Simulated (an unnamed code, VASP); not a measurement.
# Hf in VASP and in the unnamed code

Contents of INCAR:

```
SYSTEM = Hf
  PREC = Accurate
  ENCUT = 500
  EDIFF = 1E-7
  ISMEAR = 0
  SIGMA = 0.1
  LREAL = .FALSE.
  LASPH = .TRUE.
  NELM = 120
  ALGO = Normal
  ISIF = 3
  LWAVE = .FALSE.
  LCHARG = .FALSE.
  IBRION = 2
  NSW = 100
  EDIFFG = -0.002
  GGA_COMPAT = .FALSE.
  NELMIN = 4
```

File KPOINTS:

```
regular mesh
0
G
  15 15 8
  0 0 0
```

POSCAR

```
Hf
1.0
    3.1700000000      0.0000000000      0.0000000000
   -1.5850000000      2.7453005000      0.0000000000
    0.0000000000      0.0000000000      5.0000000000
Hf
2
Direct
    0.3333333000      0.6666667000      0.2500000000
    0.6666667000      0.3333333000      0.7500000000
```

Input for the unnamed code:

```yaml
crystal:
  lattice:
    - [3.17, 0.0, 0.0]
    - [-1.585, 2.7453005, 0.0]
    - [0.0, 0.0, 5.0]
  atoms:
    - { symbol: Hf, position: [0.3333333, 0.6666667, 0.25] }
    - { symbol: Hf, position: [0.6666667, 0.3333333, 0.75] }
basis:
  ecutwfc: 420
kpoints:
  mp_grid: { grid: [15, 15, 8] }
hamiltonian:
  xc: lda
  pseudopotentials: { kind: paw, paw: { folder: soft_1 } }
scf:
  occupations: { method: gaussian, width: 0.1 }
output:
  forces: true
  stress: true
  eigenvalues: true
relax:
  adjacent_minimum: "off"
  f_tol: 0.002
  max_steps: 80
  cell: { stress_tol: 0.02 }
```

Alike in both runs: task relaxation of cell and atoms; functional LDA; k mesh 15 × 15 × 8; occupations gaussian, width 0.1 eV; no spin polarisation.

|  | VASP | unnamed code |
| --- | --- | --- |
| version | VASP 6.6.1 | unnamed code |
| potentials or method | VASP PAW LDA potentials, release 64 (Hf_pv), cutoff 500 eV | scalar-relativistic, plane waves, PAW |
| valence electrons in the cell | 20 | 52 |

The unnamed code gave:

| Property | Result |
| --- | --- |
| gap on the k mesh at the Fermi level, each at its own relaxed structure (eV) | none |
| relaxed volume (Å³/atom) | 20.83 |
| relaxed cell length with the largest relative difference (Å) | 3.121 |

Question: Which values does VASP return?

Answer: gap on the k mesh at the Fermi level, each at its own relaxed structure (eV): none; relaxed volume (Å³/atom): 20.84; relaxed cell length with the largest relative difference (Å): 3.122.

LDA's correlation is that of Perdew and Zunger in VASP and of Perdew and Wang (1992) in the unnamed code. A gap of «none» marks a metal or a gap that the smearing closes. VASP's potentials hold 20 valence electrons a cell and the unnamed code's 52, so a difference there can come from the potentials and not from the codes.

Neither program's run includes spin-orbit coupling.

Time and hardware:

- unnamed code: 9.9 s of wall time on 4 threads of an Intel Xeon Platinum 8559C (Emerald Rapids), started by `dft run input.yaml --threads 4 --pin off --max-ram 12288MiB --backend cpu --events-out ev --progress --plain --runs-dir out`.

Each time is that of a single run on a shared host, so it is rough. The unnamed code's time covers its whole relaxation, of 6 steps. The unnamed code was a development build.
